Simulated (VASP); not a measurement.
# Ag (Fm-3m) in VASP: single point with r2SCAN+rVV10

Aim: the single point of Ag with r2SCAN+rVV10.

All numbers are computed with VASP 6.6.1; they aren't measurements. Logs are shortened: lines on timing, memory, paths and dates and some standing lists are left out, and cuts for length are marked.

**1. The cell of the first run**

The structure is cubic, space group Fm-3m (No. 225). Conventional cell: a = 4.076 Å, b = 4.076 Å, c = 4.076 Å, α = 90.00°, β = 90.00°, γ = 90.00°. Within 3.8 Å of Ag (site symmetry m-3m) lie 12 Ag at 2.88 Å.

**2. Single point, r2SCAN+rVV10**

POSCAR reads:

```
Ag
1.0
    0.0000000000      2.0381265996      2.0381265996
    2.0381265996      0.0000000000      2.0381265996
    2.0381265996      2.0381265996      0.0000000000
Ag
1
Direct
    0.0000000000      0.0000000000      0.0000000000
```

INCAR.step1 reads:

```
SYSTEM = Ag
PREC = Accurate
ENCUT = 550
ISMEAR = 0
SIGMA = 0.1
LREAL = .False.
LASPH = .True.
NELM = 120
NBANDS = 12
GGA = PE
ALGO = Normal
EDIFF = 1E-5
LWAVE = .True.
LCHARG = .False.
GGA_COMPAT = .False.
```

INCAR.step2 reads:

```
SYSTEM = Ag
PREC = Accurate
ENCUT = 550
EDIFF = 1E-6
ISMEAR = 0
SIGMA = 0.1
LREAL = .False.
LASPH = .True.
NELM = 120
ALGO = Normal
ISIF = 2
LWAVE = .False.
LCHARG = .True.
METAGGA = R2SCAN
LMIXTAU = .True.
LUSE_VDW = .True.
IVDW_NL = 2
BPARAM = 11.95
CPARAM = 0.0093
LELF = .True.
LVHAR = .True.
NBANDS = 12
ISTART = 1
GGA_COMPAT = .False.
```

KPOINTS reads:

```
Automatic mesh
0
Gamma
  18 18 18
  0 0 0
```

Potentials or basis: VASP PAW PBE potentials, release 64 (Ag).

The run is started by

```
$ cat potpaw_PBE.64/Ag/POTCAR > POTCAR
$ cp INCAR.step1 INCAR
$ mpirun -np 1 vasp_std > vasp.out
$ cp INCAR.step2 INCAR
$ mpirun -np 1 vasp_std > vasp.out
```

OUTCAR:

```text
SYSTEM = Ag
   PREC = Accurate
   ENCUT = 550
   EDIFF = 1E-6
   ISMEAR = 0
   LREAL = .False.
   LASPH = .True.
   NELM = 120
   ISIF = 2
   METAGGA = R2SCAN
   IVDW_NL = 2
   BPARAM = 11.95
   ISTART = 1

 ion  position               nearest neighbor table
   1  0.000  0.000  0.000-

  LATTYP: Found a face centered cubic cell.
 ALAT       =     4.0762531992

  Lattice vectors:

 A1 = (   0.0000000000,   2.0381265996,   2.0381265996)
 A2 = (   2.0381265996,   0.0000000000,   2.0381265996)
 A3 = (   2.0381265996,   2.0381265996,   0.0000000000)

Analysis of symmetry for initial positions (statically):
=====================================================================
 Subroutine PRICEL returns:
 Original cell was already a primitive cell.

 Routine SETGRP: Setting up the symmetry group for a
 face centered cubic supercell.

 Subroutine GETGRP returns: Found 48 space group operations
 (whereof 48 operations were pure point group operations)
 out of a pool of 48 trial point group operations.

The static configuration has the point symmetry O_h .

Analysis of symmetry for dynamics (positions and initial velocities):
=====================================================================
 Subroutine PRICEL returns:
 Original cell was already a primitive cell.

 Routine SETGRP: Setting up the symmetry group for a
 face centered cubic supercell.

 Subroutine GETGRP returns: Found 48 space group operations
 (whereof 48 operations were pure point group operations)
 out of a pool of 48 trial point group operations.

The dynamic configuration has the point symmetry O_h .

 Subroutine INISYM returns: Found 48 space group operations
 (whereof 48 operations are pure point group operations),
 and found     1 'primitive' translations

----------------------------------------------------------------------------------------

                                     Primitive cell

  volume of cell :      16.9326

  direct lattice vectors                    reciprocal lattice vectors
     0.000000000  2.038126600  2.038126600    -0.245323328  0.245323328  0.245323328
     2.038126600  0.000000000  2.038126600     0.245323328 -0.245323328  0.245323328
     2.038126600  2.038126600  0.000000000     0.245323328  0.245323328 -0.245323328

  length of vectors
     2.882346279  2.882346279  2.882346279     0.424912468  0.424912468  0.424912468

  position of ions in fractional coordinates (direct lattice)
     0.000000000  0.000000000  0.000000000

  ion indices of the primitive-cell ions
   primitive index   ion index
                 1           1

----------------------------------------------------------------------------------------

 KPOINTS: Automatic mesh

Automatic generation of k-mesh.
 Grid dimensions read from file:
 generate k-points for:   18   18   18

 Generating k-lattice:

  Cartesian coordinates                     Fractional coordinates (reciprocal lattice)
    -0.013629074  0.013629074  0.013629074     0.055555556  0.000000000  0.000000000
     0.013629074 -0.013629074  0.013629074     0.000000000  0.055555556  0.000000000
     0.013629074  0.013629074 -0.013629074     0.000000000  0.000000000  0.055555556

  Length of vectors
     0.023606248  0.023606248  0.023606248

  Shift w.r.t. Gamma in fractional coordinates (k-lattice)
     0.000000000  0.000000000  0.000000000

 Subroutine IBZKPT returns following result:
 ===========================================

 Found    195 irreducible k-points:

 Following reciprocal coordinates:
            Coordinates               Weight
  0.000000  0.000000  0.000000      1.000000
  0.055556  0.000000  0.000000      8.000000
  0.111111  0.000000  0.000000      8.000000
  0.166667  0.000000  0.000000      8.000000
  0.222222  0.000000  0.000000      8.000000
  0.277778  0.000000  0.000000      8.000000
[... 16 lines left out ...]
 -0.277778  0.055556  0.000000     24.000000
 -0.222222  0.055556  0.000000     24.000000
 [... further k-points ...]
   k-points           NKPTS =    195   k-points in BZ     NKDIM =    195   number of bands    NBANDS=     12
   number of dos      NEDOS =    301   number of ions     NIONS =      1
   total plane-waves  NPLWV =  13824
   dimension x,y,z NGX =    24 NGY =   24 NGZ =   24
   dimension x,y,z NGXF=    48 NGYF=   48 NGZF=   48
   ions per type =               1
   NGX,Y,Z   is equivalent  to a cutoff of  13.84, 13.84, 13.84 a.u.
   NGXF,Y,Z  is equivalent  to a cutoff of  27.69, 27.69, 27.69 a.u.
 SYSTEM =  Ag
   PREC   = accura    normal or accurate (medium, high low for compatibility)
   ISTART =      1    job   : 0-new  1-cont  2-samecut
   ICHARG =      0    charge: 1-file 2-atom 10-const
   ISPIN  =      1    spin polarized calculation?
   LNONCOLLINEAR =      F non collinear calculations
   LSORBIT =      F    spin-orbit coupling
   LASPH  =      T    aspherical Exc in radial PAW
   ENCUT  =  550.0 eV  40.42 Ry    6.36 a.u.   5.51  5.51  5.51*2*pi/ulx,y,z
   NELM   =    120;   NELMIN=  2; NELMDL=  0     # of ELM steps
   EDIFF  = 0.1E-05   stopping-criterion for ELM
   LREAL  =      F    real-space projection
   EDIFFG = 0.1E-04   stopping-criterion for IOM
   NSW    =      0    number of steps for IOM
   IBRION =     -1    ionic relax: 0-MD 1-quasi-New 2-CG
   NFREE  =      0    steps in history (QN), initial steepest desc. (CG)
   ISIF   =      2    stress and relaxation
   ISYM   =      2    0-nonsym 1-usesym 2-fastsym
   POTIM  = 0.5000    time-step for ionic-motion
   TEBEG  =    0.0;   TEEND  =   0.0 temperature during run
   PSTRESS=    0.0 pullay stress
   NELECT =      11.0000    total number of electrons
   NUPDOWN=      -1.0000    fix difference up-down
   EMIN   =  10.00;   EMAX   =-10.00  energy-range for DOS
   EFERMI =   0.00;   METHOD = LEGACY
   ISMEAR =     0;   SIGMA  =   0.10  broadening in eV -4-tet -1-fermi 0-gaus
   EFERMI_NEDOS =   21; number of points for ismear=-14 and -15
   IALGO  =     38    algorithm
   IMIX   =      4    mixing-type and parameters
     AMIX     =   0.40;   BMIX     =  1.00
     AMIX_MAG =   1.60;   BMIX_MAG =  1.00
  volume/ion in A,a.u.               =      16.93       114.27
  Fermi-wavevector in a.u.,A,eV,Ry     =   1.417853  2.679354 27.351893  2.010307
  Thomas-Fermi vector in A             =   2.539040
   LORBIT       =      0    0 simple, 1 ext, 2 COOP (PROOUT), +10 PAW based schemes
   METAGGA = R2SCAN    functional components
   LHFCALC =     F    Hartree Fock is set to
   AEXX    =    0.0000 exact exchange contribution
   IVDW_NL    =     2    kernel type
   BPARAM     =11.9500
   IVDW    =     0    specifies the selected vdW correction
   LEPSILON=     F    determine dielectric tensor
   LRPA    =     F    only Hartree local field effects (RPA)
 non-spin polarized calculation
 Gauss-broadening in eV      SIGMA  =   0.10
  energy-cutoff  :      550.00
  volume of cell :       16.93
 maximum number of plane-waves:       531
 NGX is ok and might be reduce to    24

 number of electron      10.9999999 magnetization

 Free energy of the ion-electron system (eV)
  ---------------------------------------------------
  ext. energy  EPLUGINS =         0.00000000
  ---------------------------------------------------
  free energy    TOTEN  =       -21.03826565 eV

  energy without entropy =      -21.03731039  energy(sigma->0) =      -21.03778802

 E-fermi :   8.4589     XC(G=0): -13.0560

 val. band max:        8.4241576446   @ k =   0.5000   0.1667   0.0556
 cond. band min:       8.5969128279   @ k =   0.5000   0.3333   0.1111
 fundamental gap:      0.1727551833
 Fermi energy:         8.4589188642

 k-point     1 :       0.0000    0.0000    0.0000
  band No.  band energies     occupation
      1       0.4701      2.00000
      2       3.3508      2.00000
      3       3.3508      2.00000
      4       3.3508      2.00000
      5       4.4117      2.00000
      6       4.4117      2.00000
      7      25.1575      0.00000
      8      28.9316      0.00000
      9      28.9316      0.00000
     10      28.9316      0.00000
     11      33.8965      0.00000
     12      35.0056      0.00000

 k-point     2 :       0.0556    0.0000    0.0000
  band No.  band energies     occupation
      1       0.5707      2.00000
      2       3.3276      2.00000
      3       3.3789      2.00000
      4       3.3789      2.00000
      5       4.4008      2.00000
      6       4.4008      2.00000
      7      25.1768      0.00000
      8      28.0511      0.00000
      9      28.9710      0.00000
     10      28.9710      0.00000
     11      34.0101      0.00000
     12      34.8991      0.00000

 k-point     3 :       0.1111    0.0000    0.0000
  band No.  band energies     occupation
      1       0.8603      2.00000
      2       3.2748      2.00000
      3       3.4517      2.00000
      4       3.4517      2.00000
      5       4.3798      2.00000
      6       4.3798      2.00000
      7      24.9185      0.00000
      8      26.5832      0.00000
      9      29.0661      0.00000
     10      29.0661      0.00000
     11      33.1590      0.00000
     12      34.5183      0.00000
[... 286 lines left out ...]
 k-point    23 :      -0.2778    0.0556    0.0000
  band No.  band energies     occupation
      1       1.9727      2.00000
      2       3.4856      2.00000
      3       3.5469      2.00000
      4       4.0870      2.00000
      5       4.5655      2.00000
      6       5.1259      2.00000
      7      18.3125      0.00000
      8      25.0735      0.00000
      9      27.3715      0.00000
     10      29.9070      0.00000
     11      31.6716      0.00000
     12      31.8562      0.00000

 k-point    24 :      -0.2222    0.0556    0.0000
  band No.  band energies     occupation
      1       1.8754      2.00000
      2       3.3977      2.00000
      3       3.6016      2.00000
      4       3.6437      2.00000
      5       4.3660      2.00000
      6       4.7564      2.00000
      7      20.5395      0.00000
      8      25.3905      0.00000
      9      27.9226      0.00000
     10      30.5827      0.00000
     11      31.1709      0.00000
     12      32.1918      0.00000

 [... further k-points ...]

------------------------ aborting loop because EDIFF is reached ----------------------------------------

  FORCE on cell =-STRESS in cart. coord.  units (eV):
  Direction    XX          YY          ZZ          XY          YZ          ZX
  --------------------------------------------------------------------------------------
  -------------------------------------------------------------------------------------
  Total        0.0502372      0.0502372      0.0502372      0.0000000      0.0000000     -0.0000000
  in kB        4.7534923      4.7534923      4.7534923      0.0000000      0.0000000     -0.0000000
  external PRESSURE =       4.7534923 kB  Pullay stress =       0.0000000 kB

 VOLUME and BASIS-vectors are now :
 -----------------------------------------------------------------------------
  energy-cutoff  :      550.00
  volume of cell :       16.93
      direct lattice vectors                 reciprocal lattice vectors
     0.000000000  2.038126600  2.038126600    -0.245323328  0.245323328  0.245323328
     2.038126600  0.000000000  2.038126600     0.245323328 -0.245323328  0.245323328
     2.038126600  2.038126600  0.000000000     0.245323328  0.245323328 -0.245323328

 POSITION                                       TOTAL-FORCE (eV/Angst)
 -----------------------------------------------------------------------------------
      0.00000      0.00000      0.00000         0.000000      0.000000     -0.000000
 -----------------------------------------------------------------------------------
    total drift:                               -0.000000      0.000000      0.000000

  FREE ENERGIE OF THE ION-ELECTRON SYSTEM (eV)
  ---------------------------------------------------
  free  energy   TOTEN  =       -21.0382656450 eV

  energy  without entropy=      -21.0373103901  energy(sigma->0) =      -21.03778802
```

It took 2.3 min on 1 thread of Intel Xeon 8481C, shared host; peak memory 0.24 GiB.

Results:

* Free energy: -21.0383 eV
* Pressure: 0.5 GPa
* Band gap on the k mesh: zero (an odd number of electrons rules out a gap without spin polarisation)

Caveat: the PAW data sets were made with another functional, which shifts forces and pressure a little.

The gap in the log of VASP goes by the Fermi energy; the results here count the filled bands.